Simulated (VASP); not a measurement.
# SnGeC: single point with PBE+D3(BJ)

SnGeC, a slab with vacuum:

```
Ge Sn C
1.0
     4.33841    0.00000    0.00000
    -2.16920    3.75717    0.00000
     0.00000    0.00000   17.77709
Ge Sn C
1 1 1
Cartesian
  0.0000 2.5048 4.7771
  2.1692 1.2524 4.0000
  5.0615 -0.4175 5.6871
```

```yaml
Program: VASP 6.6.1
Task: single point
Functional: PBE
Dispersion: D3(BJ)
Potentials_or_basis: VASP PAW PBE potentials, release 64 (Ge_d, Sn_d, C)
Cutoff: 520 eV
k_mesh: 6 × 6 × 1
Occupations: gaussian, width 0.05 eV
Spin: collinear spin
Starting_moments: "[0.0, 0.0, 2.0] μB"
Dipole_correction: yes
Further_INCAR_settings: ALGO = Normal; EDIFF = 1e-06; NBANDS = 27; NELMDL = -8
```

- Largest force: 1.630 eV/Å
- Band gap on the k mesh: 0.46 eV (least direct gap 0.75 eV)
- Net moment: 0.00 μB per cell
- Valence electrons inside the program's atomic spheres: Ge 12.44; Sn 12.26; C 2.13
- Dispersion energy per atom: -0.135 eV

Forces on the atoms (eV/Å):
```
Ge   0.377 -0.218  1.571
Sn  -0.849  0.490 -0.988
C    0.472 -0.272 -0.583
```

Levels at points of the mesh, in eV from the valence-band top:
Spin up:
| k point | band 13 | band 14 | band 15 | band 16 | band 17 | band 18 | band 19 | band 20 |
| --- | --- | --- | --- | --- | --- | --- | --- | --- |
| (0.00, 0.00, 0.00) | -2.63 | -1.95 | -1.77 | 0.00 | 0.75 | 1.19 | 1.45 | 3.43 |
| (0.50, 0.00, 0.00) | -5.26 | -2.56 | -2.11 | -1.00 | 1.15 | 2.52 | 3.37 | 4.02 |
| (0.50, 0.50, 0.00) | -5.81 | -3.09 | -1.57 | -0.36 | 0.94 | 2.09 | 3.48 | 4.26 |
Spin down:
| k point | band 12 | band 13 | band 14 | band 15 | band 16 | band 17 | band 18 | band 19 | band 20 | band 21 |
| --- | --- | --- | --- | --- | --- | --- | --- | --- | --- | --- |
| (0.00, 0.00, 0.00) | -7.03 | -2.63 | -1.95 | -1.77 | 0.00 | 0.75 | 1.19 | 1.45 | 3.43 | 4.40 |
| (0.50, 0.00, 0.00) | -8.12 | -5.26 | -2.56 | -2.11 | -1.00 | 1.15 | 2.52 | 3.37 | 4.02 | 5.84 |
| (0.50, 0.50, 0.00) | -7.64 | -5.81 | -3.09 | -1.57 | -0.36 | 0.94 | 2.09 | 3.48 | 4.26 | 6.21 |

Wall time 6 min on 1 thread of Oxide Virtual Turin-like Processor (shared host), peak memory 0.57 GiB.

Caveat: spin-orbit coupling is left out, which moves the levels of the heavy elements.
